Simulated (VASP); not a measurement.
Wanted: the native input for a VASP 6.6.1 run.

| Quantity | Value |
| --- | --- |
| Task | single point |
| Functional | r2SCAN |
| Potentials or basis | VASP PAW PBE potentials, release 64 (Na_pv, I) |
| Cutoff | 550 eV |
| k mesh | 4 × 4 × 4, shifted |
| Occupations | gaussian, width 0.01 eV |
| Spin | no spin polarisation |
| Dipole correction | no |
| Further INCAR settings | ALGO = Normal; EDIFF = 1e-06; NBANDS = 14; ISYM = -1 |

NaI:

```
Na I
1.0
     0.00000    3.54319    3.54319
     3.54319    0.00000    3.54319
     3.54319    3.54319    0.00000
Na I
1 1
Direct
  0.00000 0.00000 0.00000
  0.25000 0.25000 0.25000
```

These files were run (other wordings do the same):

POSCAR

```
NaI
1.0
    0.0000000000      3.5431916810      3.5431916810
    3.5431916810      0.0000000000      3.5431916810
    3.5431916810      3.5431916810      0.0000000000
Na I
1 1
Direct
    0.0000000000      0.0000000000      0.0000000000
    0.2500000000      0.2500000000      0.2500000000
```

INCAR.step1

```
PREC = Accurate ; ENCUT = 550
ISMEAR = 0 ; SIGMA = 0.01
LREAL = False ; LASPH = True
NELM = 120 ; ISYM = -1
NBANDS = 14 ; GGA = PE
ALGO = Normal ; EDIFF = 1E-5
LWAVE = True ; LCHARG = False
GGA_COMPAT = False
```

INCAR.step2

```
PREC = Accurate ; ENCUT = 550
EDIFF = 1E-6 ; ISMEAR = 0
SIGMA = 0.01 ; LREAL = False
LASPH = True ; NELM = 120
ALGO = Normal ; ISIF = 2
LWAVE = False ; LCHARG = False
METAGGA = R2SCAN ; LMIXTAU = True
ISYM = -1 ; NBANDS = 14
ISTART = 1 ; GGA_COMPAT = False
```

KPOINTS

```
explicit points
32
Reciprocal
  0.00000000   0.00000000   0.12500000 2
  0.00000000   0.00000000   0.37500000 2
  0.00000000   0.25000000   0.12500000 2
  0.00000000   0.25000000   0.37500000 2
  0.00000000   0.25000000   0.62500000 2
  0.00000000   0.25000000   0.87500000 2
  0.00000000   0.50000000   0.12500000 2
  0.00000000   0.50000000   0.37500000 2
  0.25000000   0.00000000   0.12500000 2
  0.25000000   0.00000000   0.37500000 2
  0.25000000   0.00000000   0.62500000 2
  0.25000000   0.00000000   0.87500000 2
  0.25000000   0.25000000   0.12500000 2
  0.25000000   0.25000000   0.37500000 2
  0.25000000   0.25000000   0.62500000 2
  0.25000000   0.25000000   0.87500000 2
  0.25000000   0.50000000   0.12500000 2
  0.25000000   0.50000000   0.37500000 2
  0.25000000   0.50000000   0.62500000 2
  0.25000000   0.50000000   0.87500000 2
  0.25000000   0.75000000   0.12500000 2
  0.25000000   0.75000000   0.37500000 2
  0.25000000   0.75000000   0.62500000 2
  0.25000000   0.75000000   0.87500000 2
  0.50000000   0.00000000   0.12500000 2
  0.50000000   0.00000000   0.37500000 2
  0.50000000   0.25000000   0.12500000 2
  0.50000000   0.25000000   0.37500000 2
  0.50000000   0.25000000   0.62500000 2
  0.50000000   0.25000000   0.87500000 2
  0.50000000   0.50000000   0.12500000 2
  0.50000000   0.50000000   0.37500000 2
```

Potentials or basis: VASP PAW PBE potentials, release 64 (Na_pv, I).

The run is started by

```console
$ cat potpaw_PBE.64/Na_pv/POTCAR potpaw_PBE.64/I/POTCAR > POTCAR
$ cp INCAR.step1 INCAR
$ mpirun -np 1 vasp_std > vasp.out
$ cp INCAR.step2 INCAR
$ mpirun -np 1 vasp_std > vasp.out
```

Results of the run:

- Pressure: -0.1 GPa
- Band gap on the k mesh: 4.79 eV

Caveat: the structure was generated, so it needn't be the stable form of NaI; the PAW data sets were made with another functional, which shifts forces and pressure a little; spin-orbit coupling is left out, which moves the levels of the heavy elements; a shifted mesh leaves out Γ, where band edges can lie.

Wall time 4.7 min on 1 thread of Intel Xeon 8259CL (shared host), peak memory 0.27 GiB.
